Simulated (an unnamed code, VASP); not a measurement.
## BaNaMg6 in VASP and in the unnamed code

File INCAR:

```
SYSTEM = BaNaMg6
PREC = Accurate
ENCUT = 520
EDIFF = 1E-6
ISMEAR = -1
SIGMA = 0.05
LREAL = .FALSE.
LASPH = .TRUE.
NELM = 100
ALGO = Fast
ISIF = 2
LWAVE = .FALSE.
LCHARG = .FALSE.
GGA = PE
NBANDS = 24
```

Contents of KPOINTS:

```
Automatic mesh
0
G
  5 5 5
  0 0 0
```

POSCAR

```
BaNaMg6
1.0
    5.3861500000      0.0000000000      0.0000000000
    0.0000000000      3.3405565000      6.4349645000
    0.0000000000     -3.3405565000      6.4349645000
Ba Mg Na
1 6 1
Direct
    0.5000000000      0.6777020000      0.6777020000
    0.0000000000      0.8491800000      0.8491800000
    0.0000000000      0.3324470000      0.3324470000
    0.0000000000      0.3033160000      0.8197440000
    0.0000000000      0.8197440000      0.3033160000
    0.5000000000      0.1710630000      0.6778290000
    0.5000000000      0.6778290000      0.1710630000
    0.5000000000      0.1687150000      0.1687150000
```

The input input.yaml:

```yaml
crystal:
  lattice:
    - [5.38615, 0.0, 0.0]
    - [0.0, 3.3405565, 6.4349645]
    - [0.0, -3.3405565, 6.4349645]
  atoms:
    - { symbol: Ba, position: [0.5, 0.677702, 0.677702] }
    - { symbol: Mg, position: [0.0, 0.84918, 0.84918] }
    - { symbol: Mg, position: [0.0, 0.332447, 0.332447] }
    - { symbol: Mg, position: [0.0, 0.303316, 0.819744] }
    - { symbol: Mg, position: [0.0, 0.819744, 0.303316] }
    - { symbol: Mg, position: [0.5, 0.171063, 0.677829] }
    - { symbol: Mg, position: [0.5, 0.677829, 0.171063] }
    - { symbol: Na, position: [0.5, 0.168715, 0.168715] }
hamiltonian:
  xc: pbe
  pseudopotentials: { kind: paw }
kpoints:
  mp_grid: { grid: [5, 5, 5] }
scf:
  occupations: { method: fermi_dirac, width: 0.05 }
output:
  forces: true
  stress: true
  eigenvalues: true
```

Alike in both runs: task single point; functional PBE; k mesh 5 × 5 × 5; occupations fermi-dirac, width 0.05 eV; no spin polarisation.

|  | VASP | unnamed code |
| --- | --- | --- |
| version | VASP 6.6.1 | unnamed code |
| potentials or method | VASP PAW PBE potentials, release 64 (Ba_sv, Mg, Na_pv) | unnamed-code PAW |
| plane-wave cutoff (eV) | 520 | 420 |
| valence electrons in the cell | 29 | 79 |

```tsv
	VASP	unnamed code	unnamed code less VASP
gap on the k mesh at the Fermi level (eV)	none	none	-
pressure (GPa)	0.1	0.1	+0.01
traceless stress, the component that is largest in VASP (GPa)	0.10	0.10	+0.005
rms of the force components (eV/Å)	0.036	0.033	-0.0024
```

Atom by atom the forces differ by 0.004 eV/Å (rms over components). A gap of «none» marks a metal or a gap that the smearing closes. The functional is the same, so the differences come from potentials, cutoffs and numerics. VASP's potentials hold 29 valence electrons a cell and the unnamed code's 79, so a difference there can come from the potentials and not from the codes.

Neither program's run includes spin-orbit coupling.

Time and hardware:

|  | VASP | unnamed code |
| --- | --- | --- |
| wall time | not given | 6.6 s |
| run on | 1 core | 4 threads |
| processor | Intel Xeon Platinum 8259CL (Skylake/Cascade Lake) | Arm Neoverse V1 |
| launch command | `mpirun -np 1 vasp_std > vasp.out` | `dft run input.yaml --threads 4 --pin off --max-ram 10240MiB --backend cpu --events-out ev --progress --plain --runs-dir out` |

Each run was timed once on a host shared with other jobs, which can slow it. A time includes anything else that the run computed. The unnamed code was a development build. These times show the scale of the cost.
